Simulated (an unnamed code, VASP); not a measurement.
One calculation of SiO2, two programs

```
CELL_PARAMETERS angstrom
-2.46216 2.46216 3.64369
2.46216 -2.46216 3.64369
2.46216 2.46216 -3.64369
ATOMIC_POSITIONS crystal
Si 0.00000 0.00000 0.00000
Si 0.75000 0.25000 0.50000
O 0.97437 0.62500 0.84937
O 0.37500 0.22437 0.34937
O 0.77563 0.12500 0.15063
O 0.87500 0.02563 0.65063
```

Alike in both runs: functional LDA; k mesh 8 × 8 × 8; occupations gaussian, width 0.02 eV; no spin polarisation.

The unnamed code relaxed the structure, and its values are those at the end. VASP's run is a single point on that final structure, the one shown.

|  | VASP | unnamed code |
| --- | --- | --- |
| version | VASP 6.6.1 | unnamed code |
| potentials or method | VASP PAW LDA potentials, release 64 (Si, O) | scalar-relativistic, plane waves, PAW |
| plane-wave cutoff (eV) | 520 | 420 |
| valence electrons in the cell | 32 | 32 |

The unnamed code gave:

* gap on the k mesh at the Fermi level (eV): 5.77
* least direct gap on the mesh (eV): 5.77
* pressure (GPa): 0.0
* rms of the force components (eV/Å): 0.000

Question: Estimate VASP's values.

Answer: gap on the k mesh at the Fermi level (eV): 5.76; least direct gap on the mesh (eV): 5.76; pressure (GPa): 0.6; rms of the force components (eV/Å): 0.013.

LDA's correlation is that of Perdew and Zunger in VASP and of Perdew and Wang (1992) in the unnamed code.

How long it took:

- unnamed code: 152 s of wall time on 1 thread of an Arm Neoverse V1, started by `dft run input.yaml --threads 1 --pin off --max-ram 2560MiB --backend cpu --events-out ev --progress --plain --runs-dir out`.

Each run was timed once on a shared host, so it is rough. The unnamed code's time covers its whole relaxation, of 11 steps. The unnamed code was a development build.
